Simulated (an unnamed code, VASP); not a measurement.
## BeP3Pd in VASP and in the unnamed code

The input INCAR:

```
ALGO = Normal
EDIFF = 1E-6
EDIFFG = -0.04
ENCUT = 600
GGA = PE
IBRION = 2
ISIF = 3
ISMEAR = 0
LASPH = True
LCHARG = False
LREAL = False
LWAVE = False
NELM = 60
NSW = 90
PREC = Accurate
SIGMA = 0.1
```

Contents of KPOINTS:

```
k-points
0
Gamma
  4 4 4
```

The input POSCAR:

```
BeP3Pd
1.0
    3.9666812564      0.0000000000      0.0000000000
    0.0000000000      3.9666812564      0.0000000000
    0.0000000000      0.0000000000      4.0163890416
Be P Pd
1 3 1
Direct
    0.0000000000      0.0000000000      0.0000000000
    0.5000000000      0.5000000000      0.9750000000
    0.0000000000      0.5000000000      0.4850000000
    0.5000000000      0.0000000000      0.4850000000
    0.5000000000      0.5000000000      0.5150000000
```

Input for the unnamed code:

```yaml
crystal:
  lattice:
    - [3.9666812564, 0.0, 0.0]
    - [0.0, 3.9666812564, 0.0]
    - [0.0, 0.0, 4.0163890416]
  atoms:
    - { symbol: Be, position: [0.0, 0.0, 0.0] }
    - { symbol: P, position: [0.5, 0.5, 0.975] }
    - { symbol: P, position: [0.0, 0.5, 0.485] }
    - { symbol: P, position: [0.5, 0.0, 0.485] }
    - { symbol: Pd, position: [0.5, 0.5, 0.515] }
basis:
  ecutwfc: 420
kpoints:
  mp_grid: { grid: [4, 4, 4] }
hamiltonian:
  xc: pbe
scf:
  occupations: { method: gaussian, width: 0.1 }
  lower_state_search: "off"
output:
  forces: true
  stress: true
  eigenvalues: true
relax:
  adjacent_minimum: "off"
  f_tol: 0.04
  max_steps: 70
  cell: { stress_tol: 0.4 }
```

Alike in both runs: task relaxation of cell and atoms; functional PBE; k mesh 4 × 4 × 4; occupations gaussian, width 0.1 eV; no spin polarisation.

|  | VASP | unnamed code |
| --- | --- | --- |
| version | VASP 6.6.1 | unnamed code |
| potentials or method | VASP PAW PBE potentials, release 64 (Be, P, Pd), cutoff 600 eV | scalar-relativistic, plane waves, PAW |
| valence electrons in the cell | 27 | 35 |

```csv
,VASP,unnamed code,unnamed code less VASP
"gap on the k mesh at the Fermi level, each at its own relaxed structure (eV)",none,none,-
relaxed volume (Å³/atom),18.44,18.46,+0.021
relaxed cell length with the largest relative difference (Å),4.739,4.725,-0.0141
```

A gap of «none» marks a metal or a gap that the smearing closes. VASP's potentials hold 27 valence electrons a cell and the unnamed code's 35, so a difference there can come from the potentials and not from the codes.

The k mesh is coarse, so the values compare programs but aren't converged. Noted on VASP's run: the volume moved by over 15 %.

Time and hardware:

|  | VASP | unnamed code |
| --- | --- | --- |
| wall time | not given | 62 s |
| run on | 1 core | 1 thread |
| processor | AMD EPYC 7R13 | Arm Neoverse V2 |
| launch command | `mpirun -np 1 vasp_std > vasp.out` | `dft run input.yaml --threads 1 --pin off --max-ram 2560MiB --backend cpu --events-out ev --progress --plain --runs-dir out` |

Each time is that of a single run on a host shared with other jobs, which can slow it. The unnamed code's time covers its whole relaxation, of 16 steps. The unnamed code was a development build.
